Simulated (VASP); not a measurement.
# Sr3La (Fm-3m) in VASP: single point with LDA

Aim: the single point of Sr3La with LDA.

Everything below comes from runs of VASP 6.6.1. Logs are shortened: lines on timing, memory, paths and dates and some standing lists are left out, and cuts for length are marked.

**1. The cell of the first run**

The structure is cubic, space group Fm-3m (No. 225). The conventional cell has a = 9.172 Å, b = 9.172 Å, c = 9.172 Å, α = 90.00°, β = 90.00°, γ = 90.00°. Sr (site symmetry -43m) has 10 Sr at 3.97 to 4.59 Å and 4 La at 3.97 Å within 5.2 Å. Within 5.2 Å of Sr (site symmetry m-3m) lie 8 Sr at 3.97 Å and 6 La at 4.59 Å. Within 5.2 Å of La (site symmetry m-3m) lie 14 Sr at 3.97 to 4.59 Å.

**2. Single point, LDA**

INCAR

```
SYSTEM = Sr3La
  PREC = Accurate
  ENCUT = 500
  EDIFF = 1E-6
  ISMEAR = -1
  SIGMA = 0.15
  LREAL = .False.
  LASPH = .True.
  NELM = 200
  ALGO = Normal
  ISIF = 2
  LWAVE = .False.
  LCHARG = .False.
  GGA = CA
  NBANDS = 28
  GGA_COMPAT = .False.
  LMAXMIX = 6
```

KPOINTS

```
Automatic mesh
0
Gamma
  4 4 4
  0 0 0
```

POSCAR

```
Sr3La
1.0
    0.0000000000      4.5862120000      4.5862120000
    4.5862120000      0.0000000000      4.5862120000
    4.5862120000      4.5862120000      0.0000000000
Sr La
3 1
Direct
    0.2500000000      0.2500000000      0.2500000000
    0.7500000000      0.7500000000      0.7500000000
    0.5000000000      0.5000000000      0.5000000000
    0.0000000000      0.0000000000      0.0000000000
```

Potentials or basis: VASP PAW LDA potentials, release 64 (Sr_sv, La).

Launch:

```sh
cat potpaw_LDA.64/Sr_sv/POTCAR potpaw_LDA.64/La/POTCAR > POTCAR
mpirun -np 1 vasp_std > vasp.out
```

OUTCAR:

```text
SYSTEM = Sr3La
   PREC = Accurate
   ENCUT = 500
   EDIFF = 1E-6
   ISMEAR = -1
   LREAL = .False.
   LASPH = .True.
   NELM = 200
   ISIF = 2
   GGA = CA

 ion  position               nearest neighbor table
   1  0.250  0.250  0.250-   4 3.97   4 3.97   4 3.97   3 3.97   4 3.97   3 3.97   3 3.97   3 3.97
                             2 4.59   2 4.59   2 4.59   2 4.59   2 4.59   2 4.59
   2  0.750  0.750  0.750-   3 3.97   3 3.97   3 3.97   3 3.97   4 3.97   4 3.97   4 3.97   4 3.97
                             1 4.59   1 4.59   1 4.59   1 4.59   1 4.59   1 4.59
   3  0.500  0.500  0.500-   1 3.97   1 3.97   1 3.97   1 3.97   2 3.97   2 3.97   2 3.97   2 3.97

   4  0.000  0.000  0.000-   2 3.97   2 3.97   2 3.97   1 3.97   2 3.97   1 3.97   1 3.97   1 3.97

  LATTYP: Found a face centered cubic cell.
 ALAT       =     9.1724240000

  Lattice vectors:

 A1 = (   0.0000000000,   4.5862120000,   4.5862120000)
 A2 = (   4.5862120000,   0.0000000000,   4.5862120000)
 A3 = (   4.5862120000,   4.5862120000,   0.0000000000)

Analysis of symmetry for initial positions (statically):
=====================================================================
 Subroutine PRICEL returns:
 Original cell was already a primitive cell.

 Routine SETGRP: Setting up the symmetry group for a
 face centered cubic supercell.

 Subroutine GETGRP returns: Found 48 space group operations
 (whereof 48 operations were pure point group operations)
 out of a pool of 48 trial point group operations.

The static configuration has the point symmetry O_h .

Analysis of symmetry for dynamics (positions and initial velocities):
=====================================================================
 Subroutine PRICEL returns:
 Original cell was already a primitive cell.

 Routine SETGRP: Setting up the symmetry group for a
 face centered cubic supercell.

 Subroutine GETGRP returns: Found 48 space group operations
 (whereof 48 operations were pure point group operations)
 out of a pool of 48 trial point group operations.

The dynamic configuration has the point symmetry O_h .

 Subroutine INISYM returns: Found 48 space group operations
 (whereof 48 operations are pure point group operations),
 and found     1 'primitive' translations

----------------------------------------------------------------------------------------

                                     Primitive cell

  volume of cell :     192.9267

  direct lattice vectors                    reciprocal lattice vectors
     0.000000000  4.586212000  4.586212000    -0.109022435  0.109022435  0.109022435
     4.586212000  0.000000000  4.586212000     0.109022435 -0.109022435  0.109022435
     4.586212000  4.586212000  0.000000000     0.109022435  0.109022435 -0.109022435

  length of vectors
     6.485883210  6.485883210  6.485883210     0.188832397  0.188832397  0.188832397

  position of ions in fractional coordinates (direct lattice)
     0.250000000  0.250000000  0.250000000
     0.750000000  0.750000000  0.750000000
     0.500000000  0.500000000  0.500000000
     0.000000000  0.000000000  0.000000000

  ion indices of the primitive-cell ions
   primitive index   ion index
                 1           1
                 2           2
                 3           3
                 4           4

----------------------------------------------------------------------------------------

 KPOINTS: Automatic mesh

Automatic generation of k-mesh.
 Grid dimensions read from file:
 generate k-points for:    4    4    4

 Generating k-lattice:

  Cartesian coordinates                     Fractional coordinates (reciprocal lattice)
    -0.027255609  0.027255609  0.027255609     0.250000000  0.000000000  0.000000000
     0.027255609 -0.027255609  0.027255609     0.000000000  0.250000000  0.000000000
     0.027255609  0.027255609 -0.027255609     0.000000000  0.000000000  0.250000000

  Length of vectors
     0.047208099  0.047208099  0.047208099

  Shift w.r.t. Gamma in fractional coordinates (k-lattice)
     0.000000000  0.000000000  0.000000000

 Subroutine IBZKPT returns following result:
 ===========================================

 Found      8 irreducible k-points:

 Following reciprocal coordinates:
            Coordinates               Weight
  0.000000  0.000000  0.000000      1.000000
  0.250000  0.000000  0.000000      8.000000
  0.500000  0.000000  0.000000      4.000000
  0.250000  0.250000  0.000000      6.000000
  0.500000  0.250000  0.000000     24.000000
 -0.250000  0.250000  0.000000     12.000000
  0.500000  0.500000  0.000000      3.000000
 -0.250000  0.500000  0.250000      6.000000
   k-points           NKPTS =      8   k-points in BZ     NKDIM =      8   number of bands    NBANDS=     28
   number of dos      NEDOS =    301   number of ions     NIONS =      4
   total plane-waves  NPLWV = 110592
   dimension x,y,z NGX =    48 NGY =   48 NGZ =   48
   dimension x,y,z NGXF=    96 NGYF=   96 NGZF=   96
   ions per type =               3   1
   NGX,Y,Z   is equivalent  to a cutoff of  12.30, 12.30, 12.30 a.u.
   NGXF,Y,Z  is equivalent  to a cutoff of  24.61, 24.61, 24.61 a.u.
 SYSTEM =  Sr3La
   PREC   = accura    normal or accurate (medium, high low for compatibility)
   ISTART =      0    job   : 0-new  1-cont  2-samecut
   ICHARG =      2    charge: 1-file 2-atom 10-const
   ISPIN  =      1    spin polarized calculation?
   LNONCOLLINEAR =      F non collinear calculations
   LSORBIT =      F    spin-orbit coupling
   LASPH  =      T    aspherical Exc in radial PAW
   ENCUT  =  500.0 eV  36.75 Ry    6.06 a.u.  11.83 11.83 11.83*2*pi/ulx,y,z
   NELM   =    200;   NELMIN=  2; NELMDL= -5     # of ELM steps
   EDIFF  = 0.1E-05   stopping-criterion for ELM
   LREAL  =      F    real-space projection
   EDIFFG = 0.1E-04   stopping-criterion for IOM
   NSW    =      0    number of steps for IOM
   IBRION =     -1    ionic relax: 0-MD 1-quasi-New 2-CG
   NFREE  =      0    steps in history (QN), initial steepest desc. (CG)
   ISIF   =      2    stress and relaxation
   ISYM   =      2    0-nonsym 1-usesym 2-fastsym
   POTIM  = 0.5000    time-step for ionic-motion
   TEBEG  =    0.0;   TEEND  =   0.0 temperature during run
   PSTRESS=    0.0 pullay stress
   NELECT =      41.0000    total number of electrons
   NUPDOWN=      -1.0000    fix difference up-down
   EMIN   =  10.00;   EMAX   =-10.00  energy-range for DOS
   EFERMI =   0.00;   METHOD = LEGACY
   ISMEAR =    -1;   SIGMA  =   0.15  broadening in eV -4-tet -1-fermi 0-gaus
   EFERMI_NEDOS =   21; number of points for ismear=-14 and -15
   IALGO  =     38    algorithm
   IMIX   =      4    mixing-type and parameters
     AMIX     =   0.40;   BMIX     =  1.00
     AMIX_MAG =   1.60;   BMIX_MAG =  1.00
  volume/ion in A,a.u.               =      48.23       325.48
  Fermi-wavevector in a.u.,A,eV,Ry     =   0.976949  1.846166 12.985806  0.954430
  Thomas-Fermi vector in A             =   2.107608
   LORBIT       =      0    0 simple, 1 ext, 2 COOP (PROOUT), +10 PAW based schemes
   GGA     = CA    functional components
   LHFCALC =     F    Hartree Fock is set to
   AEXX    =    0.0000 exact exchange contribution
   IVDW    =     0    specifies the selected vdW correction
   LEPSILON=     F    determine dielectric tensor
   LRPA    =     F    only Hartree local field effects (RPA)
 non-spin polarized calculation
  energy-cutoff  :      500.00
  volume of cell :      192.93
 maximum number of plane-waves:      4916
   NGX = 23   NGY = 23   NGZ = 23

 number of electron      41.0000001 magnetization

 Free energy of the ion-electron system (eV)
  ---------------------------------------------------
  ext. energy  EPLUGINS =         0.00000000
  ---------------------------------------------------
  free energy    TOTEN  =       -10.75939413 eV

  energy without entropy =      -10.26078706  energy(sigma->0) =      -10.51009059

 E-fermi :   2.6650     XC(G=0):  -8.1757

 val. band max:        2.5588969599   @ k =  -0.2500   0.2500   0.0000
 cond. band min:       2.6743637446   @ k =   0.0000   0.0000   0.0000
 fundamental gap:      0.1154667847
 Fermi energy:         2.6649798342

 k-point     1 :       0.0000    0.0000    0.0000
  band No.  band energies     occupation
      1     -33.3740      2.00000
      2     -33.2307      2.00000
      3     -33.2272      2.00000
      4     -30.7457      2.00000
      5     -15.5096      2.00000
      6     -15.5096      2.00000
[... 20 lines left out ...]
     27       3.6258      0.00330
     28       3.6258      0.00330

 k-point     2 :       0.2500    0.0000    0.0000
  band No.  band energies     occupation
      1     -33.3731      2.00000
      2     -33.2307      2.00000
      3     -33.2280      2.00000
      4     -30.7458      2.00000
      5     -15.5186      2.00000
      6     -15.5186      2.00000
[... 20 lines left out ...]
     27       3.6005      0.00390
     28       3.6072      0.00373

 k-point     3 :       0.5000    0.0000    0.0000
  band No.  band energies     occupation
      1     -33.3723      2.00000
      2     -33.2301      2.00000
      3     -33.2294      2.00000
      4     -30.7460      2.00000
      5     -15.5267      2.00000
      6     -15.5267      2.00000
[... 20 lines left out ...]
     27       3.5643      0.00497
     28       3.5653      0.00494

 k-point     4 :       0.2500    0.2500    0.0000
  band No.  band energies     occupation
      1     -33.3728      2.00000
      2     -33.2308      2.00000
      3     -33.2282      2.00000
      4     -30.7459      2.00000
      5     -15.5335      2.00000
      6     -15.5335      2.00000
[... 20 lines left out ...]
     27       3.6042      0.00381
     28       3.6143      0.00356

 k-point     5 :       0.5000    0.2500    0.0000
  band No.  band energies     occupation
      1     -33.3720      2.00000
      2     -33.2305      2.00000
      3     -33.2293      2.00000
      4     -30.7460      2.00000
      5     -15.5440      2.00000
      6     -15.5359      2.00000
[... 20 lines left out ...]
     27       3.5633      0.00500
     28       3.6060      0.00376

 k-point     6 :      -0.2500    0.2500    0.0000
  band No.  band energies     occupation
      1     -33.3723      2.00000
      2     -33.2304      2.00000
      3     -33.2291      2.00000
      4     -30.7460      2.00000
      5     -15.5308      2.00000
      6     -15.5243      2.00000
[... 20 lines left out ...]
     27       3.5681      0.00484
     28       3.5711      0.00475

 k-point     7 :       0.5000    0.5000    0.0000
  band No.  band energies     occupation
      1     -33.3717      2.00000
      2     -33.2310      2.00000
      3     -33.2291      2.00000
      4     -30.7461      2.00000
      5     -15.5589      2.00000
      6     -15.5589      2.00000
[... 20 lines left out ...]
     27       3.5630      0.00501
     28       3.5986      0.00395

 k-point     8 :      -0.2500    0.5000    0.2500
  band No.  band energies     occupation
      1     -33.3717      2.00000
      2     -33.2300      2.00000
      3     -33.2300      2.00000
      4     -30.7461      2.00000
      5     -15.5487      2.00000
      6     -15.5206      2.00000
[... 20 lines left out ...]
     27       3.5516      0.00540
     28       3.5579      0.00519

------------------------ aborting loop because EDIFF is reached ----------------------------------------

  FORCE on cell =-STRESS in cart. coord.  units (eV):
  Direction    XX          YY          ZZ          XY          YZ          ZX
  --------------------------------------------------------------------------------------
  -------------------------------------------------------------------------------------
  Total       -1.7634342     -1.7634342     -1.7634342     -0.0000000      0.0000000     -0.0000000
  in kB      -14.6445987    -14.6445987    -14.6445987     -0.0000000      0.0000000     -0.0000000
  external PRESSURE =     -14.6445987 kB  Pullay stress =       0.0000000 kB

 VOLUME and BASIS-vectors are now :
 -----------------------------------------------------------------------------
  energy-cutoff  :      500.00
  volume of cell :      192.93
      direct lattice vectors                 reciprocal lattice vectors
     0.000000000  4.586212000  4.586212000    -0.109022435  0.109022435  0.109022435
     4.586212000  0.000000000  4.586212000     0.109022435 -0.109022435  0.109022435
     4.586212000  4.586212000  0.000000000     0.109022435  0.109022435 -0.109022435

 POSITION                                       TOTAL-FORCE (eV/Angst)
 -----------------------------------------------------------------------------------
      2.29311      2.29311      2.29311         0.000000      0.000000      0.000000
      6.87932      6.87932      6.87932        -0.000000     -0.000000     -0.000000
      4.58621      4.58621      4.58621         0.000000      0.000000     -0.000000
      0.00000      0.00000      0.00000         0.000000      0.000000     -0.000000
 -----------------------------------------------------------------------------------
    total drift:                               -0.000000     -0.000000     -0.000000

  FREE ENERGIE OF THE ION-ELECTRON SYSTEM (eV)
  ---------------------------------------------------
  free  energy   TOTEN  =       -10.7593941305 eV

  energy  without entropy=      -10.2607870593  energy(sigma->0) =      -10.51009059
```

Run time: 1.8 min. Hardware: 1 thread of Intel Xeon 8481C, shared host; peak memory 0.27 GiB.

What came out:

```yaml
Free_energy: -10.7594 eV
Pressure: -1.5 GPa
Band_gap_on_the_k_mesh: zero (an odd number of electrons rules out a gap without spin polarisation)
```

Levels at points of the mesh, in eV from the Fermi level:
| k point | band 16 | band 17 | band 18 | band 19 | band 20 | band 21 | band 22 | band 23 | band 24 | band 25 |
| --- | --- | --- | --- | --- | --- | --- | --- | --- | --- | --- |
| (0.00, 0.00, 0.00) | -17.07 | -3.58 | -0.55 | -0.55 | 0.01 | 0.01 | 0.01 | 0.68 | 0.68 | 0.68 |
| (0.50, 0.00, 0.00) | -17.07 | -1.96 | -1.90 | -0.14 | -0.14 | 0.26 | 0.40 | 0.40 | 0.49 | 0.55 |
| (0.50, 0.50, 0.00) | -17.06 | -1.60 | -1.40 | -1.27 | -0.95 | 0.58 | 0.64 | 0.64 | 0.66 | 0.68 |

Caveat: spin-orbit coupling is left out, which moves the levels of the heavy elements.

The gap in the log of VASP goes by the Fermi energy; the results here count the filled bands.